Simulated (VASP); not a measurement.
Wanted: the native input for a VASP 6.6.1 run.

```
Task                   : single point
Functional             : LDA
Potentials or basis    : VASP PAW LDA potentials, release 64 (Ti_sv)
Cutoff                 : 500 eV
k mesh                 : 18 × 18 × 10
Occupations            : gaussian, width 0.1 eV
Spin                   : no spin polarisation
Dipole correction      : no
Further INCAR settings : ALGO = Normal; EDIFF = 1e-06; NBANDS = 19
```

The structure of Ti lies in POSCAR:

```
Ti
1.0
    2.8637659745      0.0000000000      0.0000000000
   -1.4318829873      2.4800940844      0.0000000000
    0.0000000000      0.0000000000      4.5350469321
Ti
2
Direct
    0.3333333333      0.6666666667      0.2500000000
    0.6666666667      0.3333333333      0.7500000000
```

One way to write it, as run:

INCAR

```
SYSTEM = Ti
PREC     = Accurate       ! precision mode
ENCUT    = 500            ! plane-wave cutoff, eV
EDIFF    = 1E-6           ! SCF threshold, eV
ISMEAR   = 0              ! smearing method
SIGMA    = 0.1            ! smearing width, eV
LREAL    = .False.        ! projectors in reciprocal space
LASPH    = .True.         ! aspherical terms in the spheres
NELM     = 120            ! most SCF steps
ALGO     = Normal         ! electronic algorithm
ISIF     = 2              ! what is computed and relaxed
LWAVE    = .False.        ! write WAVECAR
LCHARG   = .False.        ! write CHGCAR
GGA      = CA             ! functional
NBANDS   = 19             ! bands
GGA_COMPAT= .False.
```

KPOINTS

```
Automatic mesh
0
Gamma
  18 18 10
  0 0 0
```

Potentials or basis: VASP PAW LDA potentials, release 64 (Ti_sv).

Launch:

```sh
$ cat potpaw_LDA.64/Ti_sv/POTCAR > POTCAR
$ mpirun -np 1 vasp_std > vasp.out
```

Results of the run:

```
Pressure               : -0.1 GPa
Band gap on the k mesh : zero (bands 12 and 13 overlap by 1.15 eV)
```

It took 78 s on 1 thread of Intel Xeon 8481C (shared host), peak memory 0.22 GiB.
